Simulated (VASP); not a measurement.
Wanted: the native input for a VASP 6.6.1 run.

```
Task                   : single point
Functional             : PBE
Potentials or basis    : VASP PAW PBE potentials, release 64 (Rb_sv, Pb_d, S)
Cutoff                 : 500 eV
k mesh                 : 4 × 4 × 4
Occupations            : gaussian, width 0.15 eV
Spin                   : no spin polarisation
Dipole correction      : no
Further INCAR settings : ALGO = Normal; EDIFF = 1e-06; NBANDS = 30
```

The structure of Rb2PbS2 lies in POSCAR:

```
Rb2PbS2
1.0
   -2.1116311304      4.0533330325      5.0802876436
    2.1116311304     -4.0533330325      5.0802876436
    2.1116311304      4.0533330325     -5.0802876436
Rb Pb S
2 1 2
Direct
    0.3267069746      0.8267069746      0.5000000000
    0.6732930254      0.1732930254      0.5000000000
    0.0000000000      0.0000000000      0.0000000000
    0.7549608081      0.5000000000      0.2549608081
    0.2450391919      0.5000000000      0.7450391919
```

The cell was generated, and may not be a known phase.

These files were run (other wordings do the same):

INCAR

```
PREC = Accurate ; ENCUT = 500
EDIFF = 1E-6 ; ISMEAR = 0
SIGMA = 0.15 ; LREAL = F
LASPH = T ; NELM = 120
ALGO = Normal ; ISIF = 2
LWAVE = F ; LCHARG = F
GGA = PE ; NBANDS = 30
GGA_COMPAT = F
```

KPOINTS

```
regular mesh
0
Gamma
  4 4 4
```

Potentials or basis: VASP PAW PBE potentials, release 64 (Rb_sv, Pb_d, S).

The run is started by

```sh
$ cat potpaw_PBE.64/Rb_sv/POTCAR potpaw_PBE.64/Pb_d/POTCAR potpaw_PBE.64/S/POTCAR > POTCAR
$ mpirun -np 1 vasp_std > vasp.out
```

Results of the run:

The pressure is 0.1 GPa, the largest force is 0.008 eV/Å and the band gap on the k mesh is 0.20 eV (least direct gap 0.69 eV).

Caveat: spin-orbit coupling is left out, which moves the levels of the heavy elements.

It took 4.9 min on 1 thread of Intel Xeon 8481C, on a shared host, peak memory 0.39 GiB.
